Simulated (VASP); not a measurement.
Input of a VASP 6.6.1 run:

Contents of INCAR:

```
SYSTEM = Na16F
  PREC = Accurate
  ENCUT = 520
  EDIFF = 1E-6
  ISMEAR = -1
  SIGMA = 0.05
  LREAL = Auto
  LASPH = .TRUE.
  NELM = 60
  ALGO = Normal
  ISIF = 2
  LWAVE = .FALSE.
  LCHARG = .FALSE.
  GGA = CA
  NBANDS = 74
```

KPOINTS

```
Automatic mesh
0
G
  2 2 2
  0 0 0
```

The input POSCAR:

```
Na16F
1.0
    8.4600000000      0.0000000000      0.0000000000
    0.0000000000      8.4600000000      0.0000000000
    0.0000000000      0.0000000000      8.4600000000
Na F
16 1
Direct
    0.0235783688     -0.0001009456     -0.0275362884
    0.4701990544     -0.0001060284     -0.0036023641
    0.0078345154      0.4998946809     -0.0117495272
    0.0192904255     -0.0000997636      0.5530247045
    0.2389319149      0.2576670213      0.2648990544
    0.4832182033      0.4998973995      0.0145810875
    0.5182768322     -0.0001016548      0.4832797872
    0.7626323877      0.2538983452      0.2379119385
   -0.0150313239      0.4998920804      0.5150495272
    0.2389295508      0.7421247045      0.2649018913
    0.2621200946      0.2446890071      0.7401731678
    0.5069087470      0.4998947991      0.4878029551
    0.7626346336      0.7458929078      0.2379145390
    0.7263676123      0.2603288416      0.7615765957
    0.2621165485      0.7551055556      0.7401710402
    0.7263710402      0.7394641844      0.7615732861
    0.1771962175     -0.0001023641      0.7649496454
```

Potentials or basis: VASP PAW LDA potentials, release 64 (Na_pv, F).

Run with:

```bash
$ cat potpaw_LDA.64/Na_pv/POTCAR potpaw_LDA.64/F/POTCAR > POTCAR
$ mpirun -np 1 vasp_std > vasp.out
```

**Question.** Predict the pressure.

**Answer.** -0.9 GPa.

**Question.** Estimate the largest force.

**Answer.** 0.080 eV/Å.

**Question.** What does it give for the band gap on the k mesh?

**Answer.** Zero (an odd number of electrons rules out a gap without spin polarisation).

Stress tensor (GPa, compression positive):
```
-0.84  0.00 -0.08
 0.00 -0.95  0.00
-0.08  0.00 -0.85
```

Caveat: the k points lie up to 0.37 Å⁻¹ apart, too coarse for converged energies and pressures of a metal.

The LDA single point behind this (17 atoms in its input) took 7.6 min of wall time on one MPI rank of Intel Xeon 8481C. The host was shared with other jobs, which can slow a run.
